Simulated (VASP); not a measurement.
**V4SiSe8: single point with PBEsol**

Crystal: V4SiSe8.

```xyz
13
Lattice="0.0000 5.0365 5.0365 5.0365 0.0000 5.0365 5.0365 5.0365 0.0000" Properties=species:S:1:pos:R:3 pbc="T T T"
Si    0.0000    0.0000    0.0000
V     6.0780    6.0780    6.0780
V     6.0780    3.9949    3.9949
V     3.9949    3.9949    6.0780
V     3.9949    6.0780    3.9949
Se    3.7048    3.7048    3.7048
Se    3.7048    6.3681    6.3681
Se    6.3681    6.3681    3.7048
Se    6.3681    3.7048    6.3681
Se    8.7000    8.7000    8.7000
Se    8.7000    6.4094    6.4094
Se    6.4094    6.4094    8.7000
Se    6.4094    8.7000    6.4094
```

| Property | Result |
| --- | --- |
| Program | VASP 6.6.1 |
| Task | single point |
| Functional | PBEsol |
| Potentials or basis | VASP PAW PBE potentials, release 64 (Si, V_sv, Se) |
| Cutoff | 520 eV |
| k mesh | 6 × 6 × 6 |
| Occupations | fermi-dirac, width 0.1352 eV |
| Spin | no spin polarisation |
| Dipole correction | no |
| Further INCAR settings | ALGO = Normal; EDIFF = 1e-06; NBANDS = 64 |

```json
{
  "Pressure": "-3.2 GPa",
  "Largest force": "0.799 eV/Å",
  "Band gap on the k mesh": "zero (bands 52 and 53 overlap by 0.06 eV)"
}
```

Forces in eV/Å, atoms in the order of the input:
```
Si   0.000  0.000  0.000
V   -0.461 -0.461 -0.461
V   -0.461  0.461  0.461
V    0.461  0.461 -0.461
V    0.461 -0.461  0.461
Se   0.111  0.111  0.111
Se   0.111 -0.111 -0.111
Se  -0.111 -0.111  0.111
Se  -0.111  0.111 -0.111
Se   0.053  0.053  0.053
Se   0.053 -0.053 -0.053
Se  -0.053 -0.053  0.053
Se  -0.053  0.053 -0.053
```

Levels at points of the mesh, in eV from the Fermi level:
| k point | band 50 | band 51 | band 52 | band 53 | band 54 | band 55 |
| --- | --- | --- | --- | --- | --- | --- |
| (0.00, 0.00, 0.00) | -0.77 | -0.77 | -0.01 | -0.01 | -0.01 | 0.16 |
| (0.50, 0.00, 0.00) | -0.43 | -0.43 | -0.06 | 0.11 | 0.11 | 0.45 |
| (0.50, 0.50, 0.00) | -0.29 | -0.29 | -0.29 | 0.25 | 0.25 | 0.77 |

Run time: 11 min on 1 thread of Oxide Virtual Turin-like Processor (shared host), peak memory 0.5 GiB.

Caveat: the cell stands under tension; the PAW data sets were made with another functional, which shifts forces and pressure a little; the run has no spin polarisation. With open d or f shells a metallic result of PBEsol can be an artefact of self-interaction; +U or a hybrid may open a gap.
